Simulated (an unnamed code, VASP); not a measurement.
# TaN: VASP beside the unnamed code

Contents of INCAR:

```
SYSTEM = TaN
ALGO = Normal ; EDIFF = 1E-7
ENCUT = 520 ; GGA = PS
ISIF = 2 ; ISMEAR = 0
LASPH = .TRUE. ; LCHARG = .FALSE.
LREAL = .FALSE. ; LWAVE = .FALSE.
NBANDS = 15 ; NELM = 80
PREC = Accurate ; SIGMA = 0.15
```

KPOINTS

```
k-points
0
G
  18 18 16
  0 0 0
```

The input POSCAR:

```
TaN
1.0
    2.9379988584      0.0000000000      0.0000000000
   -1.4689994292      2.5443816477      0.0000000000
    0.0000000000      0.0000000000      2.8830000000
Ta N
1 1
Direct
    0.3370769218      0.6741538436      0.5056153827
    0.0000000000      0.0000000000      0.0000000000
```

Input for the unnamed code:

```yaml
crystal:
  lattice:
    - [2.9379988584, 0.0, 0.0]
    - [-1.4689994292, 2.5443816477, 0.0]
    - [0.0, 0.0, 2.883]
  atoms:
    - { symbol: Ta, position: [0.3370769218, 0.6741538436, 0.5056153827] }
    - { symbol: "N", position: [0.0, 0.0, 0.0] }
basis:
  ecutwfc: 420
kpoints:
  mp_grid: { grid: [18, 18, 16] }
hamiltonian:
  xc: pbesol
scf:
  occupations: { method: gaussian, width: 0.15 }
output:
  forces: true
  stress: true
  eigenvalues: true
```

Change from the starting cell: all Ta atoms moved -0.025 Å, as atom 1 towards its neighbour atom 2 (N) at 2.226 Å.

Alike in both runs: task single point; functional PBEsol; k mesh 18 × 18 × 16; occupations gaussian, width 0.15 eV; no spin polarisation.

|  | VASP | unnamed code |
| --- | --- | --- |
| version | VASP 6.6.1 | unnamed code |
| potentials or method | VASP PAW PBE potentials, release 64 (Ta_pv, N) | scalar-relativistic, plane waves, PAW |
| plane-wave cutoff (eV) | 520 | 420 |
| valence electrons in the cell | 16 | 18 |

```csv
,VASP,unnamed code,unnamed code less VASP
gap on the k mesh at the Fermi level (eV),none,none,-
pressure (GPa),-4.0,-4.8,-0.79
"traceless stress, the component that is largest in VASP (GPa)",-0.23,-0.15,+0.083
rms of the force components (eV/Å),0.193,0.191,-0.0014
```

VASP's potentials were made for PBE, not for PBEsol. Atom by atom the forces differ by 0.001 eV/Å (rms over components). A gap of «none» marks a metal or a gap that the smearing closes. With one functional, cell and mesh, what is left measures potentials, basis and numerics. VASP's potentials hold 16 valence electrons a cell and the unnamed code's 18, so a difference there can come from the potentials and not from the codes.

Neither program's run includes spin-orbit coupling.

How long it took:

- unnamed code: 72 s of wall time on 1 thread of an Intel Xeon at 2.5 GHz (Skylake/Cascade Lake), started by `dft run input.yaml --threads 1 --pin off --max-ram 2560MiB --backend cpu --events-out ev --progress --plain --runs-dir out`.

Each time is that of a single run on a host shared with other jobs, which can slow it. A run may also have computed things that aren't shown. The unnamed code was a development build.
